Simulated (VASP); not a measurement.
# NbIn2Se3 (P-3m1) in VASP: further runs, part 2 of 2

VASP 6.6.1. Earlier steps stand in the parts before.

## 3. Single point, PBE

This run uses another cell than the first one, of 26.43 Å³/atom.

INCAR reads:

```
SYSTEM = NbIn2Se3
ALGO = Normal
EDIFF = 1E-6
ENCUT = 520
GGA = PE
ISIF = 2
ISMEAR = 0
LASPH = .True.
LCHARG = .False.
LREAL = .False.
LWAVE = .False.
NBANDS = 38
NELM = 100
PREC = Accurate
SIGMA = 0.1
```

KPOINTS reads:

```
k-points
0
Gamma
  12 12 4
  0 0 0
```

POSCAR reads:

```
NbIn2Se3
1.0
    3.6519214688      0.0000000000      0.0000000000
   -1.8259607344      3.1626567646      0.0000000000
    0.0000000000      0.0000000000     13.7311838251
Nb In Se
1 2 3
Direct
    0.0000000000      0.0000000000      0.5000000000
    0.3333333333      0.6666666667      0.1435984179
    0.6666666667      0.3333333333      0.8564015821
    0.3333333333      0.6666666667      0.6168864942
    0.6666666667      0.3333333333      0.3831135058
    0.0000000000      0.0000000000      0.0000000000
```

Potentials or basis: VASP PAW PBE potentials, release 64 (Nb_sv, In_d, Se).

Command:

```sh
$ cat potpaw_PBE.64/Nb_sv/POTCAR potpaw_PBE.64/In_d/POTCAR potpaw_PBE.64/Se/POTCAR > POTCAR
$ mpirun -np 1 vasp_std > vasp.out
```

OUTCAR:

```text
SYSTEM = NbIn2Se3
   EDIFF = 1E-6
   ENCUT = 520
   GGA = PE
   ISIF = 2
   ISMEAR = 0
   LASPH = .True.
   LREAL = .False.
   NELM = 100
   PREC = Accurate

 ion  position               nearest neighbor table
   1  0.000  0.000  0.500-   4 2.65   5 2.65   4 2.65   5 2.65   5 2.65   4 2.65
   2  0.333  0.667  0.144-   6 2.89   6 2.89   6 2.89
   3  0.667  0.333  0.856-   6 2.89   6 2.89   6 2.89
   4  0.333  0.667  0.617-   1 2.65   1 2.65   1 2.65
   5  0.667  0.333  0.383-   1 2.65   1 2.65   1 2.65
   6  0.000  0.000  0.000-   2 2.89   3 2.89   2 2.89   3 2.89   3 2.89   2 2.89

  LATTYP: Found a hexagonal cell.
 ALAT       =     3.6519214688
 C/A-ratio  =     3.7599888011

  Lattice vectors:

 A1 = (   3.6519214688,   0.0000000000,   0.0000000000)
 A2 = (  -1.8259607344,   3.1626567646,   0.0000000000)
 A3 = (   0.0000000000,   0.0000000000,  13.7311838251)

Analysis of symmetry for initial positions (statically):
=====================================================================
 Subroutine PRICEL returns:
 Original cell was already a primitive cell.

 Routine SETGRP: Setting up the symmetry group for a
 hexagonal supercell.

 Subroutine GETGRP returns: Found 12 space group operations
 (whereof 12 operations were pure point group operations)
 out of a pool of 24 trial point group operations.

The static configuration has the point symmetry D_3d.

Analysis of symmetry for dynamics (positions and initial velocities):
=====================================================================
 Subroutine PRICEL returns:
 Original cell was already a primitive cell.

 Routine SETGRP: Setting up the symmetry group for a
 hexagonal supercell.
[... 129 lines left out ...]
   EFERMI_NEDOS =   21; number of points for ismear=-14 and -15
   IALGO  =     38    algorithm
   IMIX   =      4    mixing-type and parameters
     AMIX     =   0.40;   BMIX     =  1.00
     AMIX_MAG =   1.60;   BMIX_MAG =  1.00
  volume/ion in A,a.u.               =      26.43       178.37
  Fermi-wavevector in a.u.,A,eV,Ry     =   1.163963  2.199572 18.433317  1.354811
  Thomas-Fermi vector in A             =   2.300507
   LORBIT       =      0    0 simple, 1 ext, 2 COOP (PROOUT), +10 PAW based schemes
   GGA     = PE    functional components
   LHFCALC =     F    Hartree Fock is set to
   AEXX    =    0.0000 exact exchange contribution
   IVDW    =     0    specifies the selected vdW correction
   LEPSILON=     F    determine dielectric tensor
   LRPA    =     F    only Hartree local field effects (RPA)
 non-spin polarized calculation
 Gauss-broadening in eV      SIGMA  =   0.10
  energy-cutoff  :      520.00
  volume of cell :      158.59
 maximum number of plane-waves:      4296
   NGX = 13   NGY = 13   NGZ = 51

 number of electron      56.9999996 magnetization

 Free energy of the ion-electron system (eV)
  ---------------------------------------------------
  ext. energy  EPLUGINS =         0.00000000
  ---------------------------------------------------
  free energy    TOTEN  =       -28.71028344 eV

  energy without entropy =      -28.69706199  energy(sigma->0) =      -28.70367272

 E-fermi :   4.9917     XC(G=0):  -9.5587

 val. band max:        4.9876786389   @ k =   0.0833  -0.0000   0.0000
 cond. band min:       5.0010053721   @ k =   0.0000   0.0833   0.2500
 fundamental gap:      0.0133267332
 Fermi energy:         4.9916870299

 k-point     1 :       0.0000    0.0000    0.0000
  band No.  band energies     occupation
      1     -50.9044      2.00000
      2     -26.9167      2.00000
      3     -26.9167      2.00000
      4     -26.8673      2.00000
      5      -9.1401      2.00000
      6      -9.1399      2.00000
[... 973 lines left out ...]
     37      11.0294      0.00000
     38      11.2143      0.00000

 [... further k-points ...]

------------------------ aborting loop because EDIFF is reached ----------------------------------------

  FORCE on cell =-STRESS in cart. coord.  units (eV):
  Direction    XX          YY          ZZ          XY          YZ          ZX
  --------------------------------------------------------------------------------------
  -------------------------------------------------------------------------------------
  Total       -0.0261513     -0.0261513     -0.0308539      0.0000000      0.0000000      0.0000000
  in kB       -0.2641938     -0.2641938     -0.3117021      0.0000000      0.0000000      0.0000000
  external PRESSURE =      -0.2800299 kB  Pullay stress =       0.0000000 kB

 VOLUME and BASIS-vectors are now :
 -----------------------------------------------------------------------------
  energy-cutoff  :      520.00
  volume of cell :      158.59
      direct lattice vectors                 reciprocal lattice vectors
     3.651921469  0.000000000  0.000000000     0.273828451  0.158094930  0.000000000
    -1.825960734  3.162656765  0.000000000     0.000000000  0.316189860  0.000000000
     0.000000000  0.000000000 13.731183825     0.000000000  0.000000000  0.072826933

 POSITION                                       TOTAL-FORCE (eV/Angst)
 -----------------------------------------------------------------------------------
      0.00000      0.00000      6.86559        -0.000000      0.000000      0.000000
     -0.00000      2.10844      1.97178        -0.000000     -0.000000      0.007960
      1.82596      1.05422     11.75941         0.000000      0.000000     -0.007960
     -0.00000      2.10844      8.47058        -0.000000      0.000000     -0.009691
      1.82596      1.05422      5.26060         0.000000      0.000000      0.009691
      0.00000      0.00000      0.00000        -0.000000      0.000000      0.000000
 -----------------------------------------------------------------------------------
    total drift:                                0.000000     -0.000000      0.000000

  FREE ENERGIE OF THE ION-ELECTRON SYSTEM (eV)
  ---------------------------------------------------
  free  energy   TOTEN  =       -28.7102834373 eV

  energy  without entropy=      -28.6970619927  energy(sigma->0) =      -28.70367272
```

stdout:

```text
POSCAR found type information on POSCAR NbInSe
 POSCAR found :  3 types and       6 ions
 scaLAPACK will be used
 LDA part: xc-table for (Slater+PW92), standard interpolation
 POSCAR, INCAR and KPOINTS ok, starting setup
 FFT: planning ... GRIDC
 FFT: planning ... GRID_SOFT
 FFT: planning ... GRID
 WAVECAR not read
 entering main loop
```

It took 7.4 min on 1 thread of Intel Xeon 8481C, shared host; peak memory 0.54 GiB.

What came out:

| Quantity | Value |
| --- | --- |
| Free energy | -28.7103 eV |
| Pressure | 0.0 GPa |
| Largest force | 0.010 eV/Å |
| Band gap on the k mesh | zero (an odd number of electrons rules out a gap without spin polarisation) |

Forces on the atoms (eV/Å):
```
Nb   0.000  0.000  0.000
In   0.000  0.000  0.008
In   0.000  0.000 -0.008
Se   0.000  0.000 -0.010
Se   0.000  0.000  0.010
Se   0.000  0.000  0.000
```

Caveat: spin-orbit coupling is left out, which moves the levels of the heavy elements; an odd number of electrons without spin polarisation forces a metal; a magnetic or distorted state may lie lower.

## 4. Single point, PBE, collinear spin

This run uses another cell than the first one, of 30.42 Å³/atom.

INCAR reads:

```
SYSTEM = NbIn2Se3
  PREC = Accurate
  ENCUT = 520
  EDIFF = 1E-6
  ISMEAR = 0
  SIGMA = 0.1
  LREAL = .False.
  LASPH = .True.
  NELM = 150
  ALGO = Normal
  ISIF = 2
  LWAVE = .False.
  LCHARG = .False.
  ISPIN = 2
  MAGMOM = 3.1 -0.01 -0.01 -0.15 -0.15 -0.02
  LORBIT = 11
  LMAXMIX = 4
  GGA = PE
  NBANDS = 42
```

KPOINTS reads:

```
regular mesh
0
Gamma
  6 6 2
  0 0 0
```

POSCAR reads:

```
NbIn2Se3
1.0
    4.9081598800      0.0000000000      0.0000000000
   -2.4540799400      4.2505911400      0.0000000000
    0.0000000000      0.0000000000      8.7494020900
Nb In Se
1 2 3
Direct
    0.0000000000      0.0000000000      0.5000000000
    0.3333333300      0.6666666700      0.0936193200
    0.6666666700      0.3333333300      0.9063806800
    0.3333333300      0.6666666700      0.7543061600
    0.6666666700      0.3333333300      0.2456938400
    0.0000000000      0.0000000000      0.0000000000
```

Command:

```sh
$ cat potpaw_PBE.64/Nb_sv/POTCAR potpaw_PBE.64/In_d/POTCAR potpaw_PBE.64/Se/POTCAR > POTCAR
$ mpirun -np 1 vasp_std > vasp.out
```

Wall time 4.3 min (1 thread of Intel Xeon 8481C, shared host); peak memory 0.5 GiB.

The run converged. Its results:

* Free energy: -22.1414 eV
* Pressure: -3.4 GPa
* Largest force: 2.027 eV/Å
* Band gap on the k mesh: zero (filled and empty bands overlap)
* Net moment: 2.96 μB per cell
* Site moments: Nb +2.37; In -0.01; Se -0.11, -0.01 (each value once) μB
* Valence electrons inside the program's atomic spheres: Nb 10.49; In 11.26; Se 3.72, 3.79 (each value once)

Forces in eV/Å, atoms in the order of the input:
```
Nb   0.000  0.000  0.000
In   0.000  0.000  1.061
In   0.000  0.000 -1.061
Se   0.000  0.000 -2.027
Se   0.000  0.000  2.027
Se   0.000  0.000  0.000
```

Stress tensor (GPa, compression positive):
```
-3.72  0.00  0.00
 0.00 -3.72  0.00
 0.00  0.00 -2.79
```

Levels at points of the mesh, in eV from the Fermi level:
Spin up:
```tsv
k point	band 28	band 29	band 30	band 31	band 32	band 33
(0.00, 0.00, 0.00)	-0.56	-0.42	-0.42	0.10	0.10	0.61
(0.50, 0.00, 0.00)	-0.45	-0.13	-0.03	0.49	0.57	1.66
(0.00, 0.00, 0.50)	-0.41	-0.39	-0.39	0.37	0.50	0.50
(0.50, 0.00, 0.50)	-0.23	-0.12	-0.07	0.71	0.79	1.09
```
Spin down:
```
           k point  band 24  band 25  band 26  band 27  band 28  band 29  band 30  band 31
(0.00, 0.00, 0.00)    -1.93    -1.51    -1.34    -1.34     0.58     1.04     1.04     1.36
(0.50, 0.00, 0.00)    -1.24    -0.78    -0.58    -0.52     1.47     1.67     1.67     1.85
(0.00, 0.00, 0.50)    -1.99    -1.52    -1.52    -0.43     0.51     1.52     1.71     1.71
(0.50, 0.00, 0.50)    -1.27    -0.88    -0.86    -0.48     1.30     1.72     1.93     2.04
```

Caveat: the cell stands under tension; spin-orbit coupling is left out, which moves the levels of the heavy elements; forces of over 1 eV/Å act on the atoms, so gaps and moduli don't describe the material at rest.

## 5. The runs side by side

```tsv
spin	cell	k mesh	gap on the mesh (eV)	pressure (GPa)	moment (μB)	largest force (eV/Å)
collinear, zero start	a = 3.682, b = 3.682, c = 12.906 Å, angles 90.0, 90.0, 120.0°, 6 atoms, atomic positions A	6 × 6 × 2	none	0.2	0.00	0.02
off	a = 3.652, b = 3.652, c = 13.731 Å, angles 90.0, 90.0, 120.0°, 6 atoms, atomic positions B	12 × 12 × 4	none	0.0	-	0.01
collinear	a = 4.908, b = 4.908, c = 8.749 Å, angles 90.0, 90.0, 120.0°, 6 atoms, atomic positions C	6 × 6 × 2	none	-3.4	2.96	2.03
```

Alike in all rows: task single point; level PBE; potentials or basis VASP PAW PBE potentials, release 64 (Nb_sv, In_d, Se); cutoff (eV) 520; smearing gaussian 0.1 eV.

Caveats: spin-orbit coupling is left out, which moves the levels of the heavy elements; no moment was typed at the start, so none could form (at least some runs); an odd number of electrons without spin polarisation forces a metal (at least some runs); a magnetic or distorted state may lie lower (at least some runs); the cell stands under tension (at least some runs); forces of over 1 eV/Å act on the atoms, so gaps and moduli don't describe the material at rest (at least some runs).

Total energies depend on the potentials used, so only differences within one code and one set of settings carry meaning.

The gap in the log of VASP goes by the Fermi energy; the results here count the filled bands.